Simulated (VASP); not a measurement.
Input of a VASP 6.6.1 run:

POSCAR

```
Co
1.0
    2.5070990100      0.0000000000      0.0000000000
   -1.2535495000      2.1712114300      0.0000000000
    0.0000000000      0.0000000000      4.0686000000
Co
2
Direct
    0.3333333300      0.6666666700      0.2500000000
    0.6666666700      0.3333333300      0.7500000000
```

The input INCAR.step1:

```
PREC     = Accurate       # precision mode
ENCUT    = 520            # plane-wave cutoff, eV
ISMEAR   = -1             # smearing method
SIGMA    = 0.1            # smearing width, eV
LREAL    = False          # projectors in reciprocal space
LASPH    = True           # aspherical terms in the spheres
NELM     = 150            # most SCF steps
ISPIN    = 2              # spin polarisation
MAGMOM   = 3.105 3.105    # initial moments
NUPDOWN  = 6.21           # fixed moment
LMAXMIX  = 4              # l up to which the mixer works
NBANDS   = 20             # bands
GGA      = PE             # functional
ALGO     = Normal         # electronic algorithm
EDIFF    = 1E-4           # SCF threshold, eV
LWAVE    = True           # write WAVECAR
LCHARG   = False          # write CHGCAR
```

INCAR.step2

```
PREC     = Accurate       # precision mode
ENCUT    = 520            # plane-wave cutoff, eV
EDIFF    = 1E-6           # SCF threshold, eV
ISMEAR   = -1             # smearing method
SIGMA    = 0.1            # smearing width, eV
LREAL    = False          # projectors in reciprocal space
LASPH    = True           # aspherical terms in the spheres
NELM     = 150            # most SCF steps
ALGO     = Normal         # electronic algorithm
ISIF     = 2              # what is computed and relaxed
LWAVE    = False          # write WAVECAR
LCHARG   = False          # write CHGCAR
ISPIN    = 2              # spin polarisation
MAGMOM   = 3.105 3.105    # initial moments
LORBIT   = 11             # projections on sites
NUPDOWN  = 6.21           # fixed moment
LMAXMIX  = 4              # l up to which the mixer works
METAGGA  = R2SCAN         # meta-GGA
LMIXTAU  = True         
NBANDS   = 20             # bands
ISTART   = 1
```

Contents of KPOINTS:

```
regular mesh
0
Gamma
  13 13 7
```

Potentials or basis: VASP PAW PBE potentials, release 64 (Co).

Run with:

```console
$ cat potpaw_PBE.64/Co/POTCAR > POTCAR
$ cp INCAR.step1 INCAR
$ mpirun -np 1 vasp_std > vasp.out
$ cp INCAR.step2 INCAR
$ mpirun -np 1 vasp_std > vasp.out
```

Q: What does it give for the pressure?

A: 37.6 GPa.

Stress tensor (GPa, compression positive):
```
29.49  0.00  0.00
 0.00 29.49  0.00
 0.00  0.00 53.85
```

Caveat: the stress differs along the axes, from 29 to 54 GPa; the PAW data sets were made with another functional, which shifts forces and pressure a little; the total moment is fixed, so each spin has its own Fermi level and the state may be an excited one.

The r2SCAN single point behind this (2 atoms in its input) took 4.1 min on one MPI rank of AMD EPYC 7R13 (Zen 3). The host was shared with other jobs, which can slow a run.
